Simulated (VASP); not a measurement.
Write the native input for VASP 6.6.1 that does the following.

* Task: single point
* Functional: PBE
* Potentials or basis: VASP PAW PBE potentials, release 64 (Nd_3, Si, I), 4f in core
* Cutoff: 500 eV
* k mesh: 6 × 6 × 1
* Occupations: gaussian, width 0.2 eV
* Spin: no spin polarisation
* Dipole correction: no
* Further INCAR settings: ALGO = Normal; EDIFF = 1e-06; NBANDS = 60

The structure of Nd3Si2I lies in POSCAR:

```
Nd3Si2I
1.0
    4.3033114155     -0.0009512747     -0.0005350137
   -2.1525091921      3.7306119707     -0.0004765046
   -0.0011907151     -0.0036940509     22.5039001067
Nd Si I
6 4 2
Direct
    0.3334928339      0.6665096275      0.1043323253
    0.3333043838      0.6670904406      0.6043525235
   -0.0003643268     -0.0006375995      0.2499846396
   -0.0003100085      0.0002644675      0.7500157217
    0.6662663234      0.3326285459      0.3956343545
    0.6665657773      0.3335445779      0.8956605265
    0.3333794902      0.6665106346      0.3288467485
    0.3335182215      0.6671231427      0.8288835687
    0.6668447211      0.3331142876      0.1711227144
    0.6667463397      0.3335384181      0.6711591654
    0.0000276055     -0.0000511925      0.5000089578
    0.0005286390      0.0003646497     -0.0000012458
```

One way to write it, as run:

INCAR

```
SYSTEM = Nd3Si2I
ALGO     = Normal         ! electronic algorithm
EDIFF    = 1E-6           ! SCF threshold, eV
ENCUT    = 500            ! plane-wave cutoff, eV
GGA      = PE             ! functional
GGA_COMPAT= .False.      
ISIF     = 2              ! what is computed and relaxed
ISMEAR   = 0              ! smearing method
LASPH    = .True.         ! aspherical terms in the spheres
LCHARG   = .True.         ! write CHGCAR
LELF     = .True.         ! ELF
LMAXMIX  = 6              ! l up to which the mixer works
LREAL    = .False.        ! projectors in reciprocal space
LVHAR    = .True.       
LWAVE    = .False.        ! write WAVECAR
NBANDS   = 60             ! bands
NELM     = 200            ! most SCF steps
PREC     = Accurate       ! precision mode
SIGMA    = 0.2            ! smearing width, eV
```

KPOINTS

```
k-points
0
Gamma
  6 6 1
  0 0 0
```

Potentials or basis: VASP PAW PBE potentials, release 64 (Nd_3, Si, I), 4f in core.

Launch:

```console
$ cat potpaw_PBE.64/Nd_3/POTCAR potpaw_PBE.64/Si/POTCAR potpaw_PBE.64/I/POTCAR > POTCAR
$ mpirun -np 1 vasp_std > vasp.out
```

It gave:

```json
{
 "Pressure": "0.2 GPa",
 "Largest force": "0.007 eV/Å",
 "Band gap on the k mesh": "zero (bands 48 and 49 overlap by 0.22 eV)"
}
```

Caveat: spin-orbit coupling is left out, which moves the levels of the heavy elements; the 4f electrons are frozen in the core, so they carry no moment and show no levels; the run has no spin polarisation.

Wall time 12 min on 1 thread of Intel(R) Xeon(R) Platinum 8259CL CPU @ 2.50GHz (Skylake/Cascade Lake), on a shared host, peak memory 0.62 GiB.
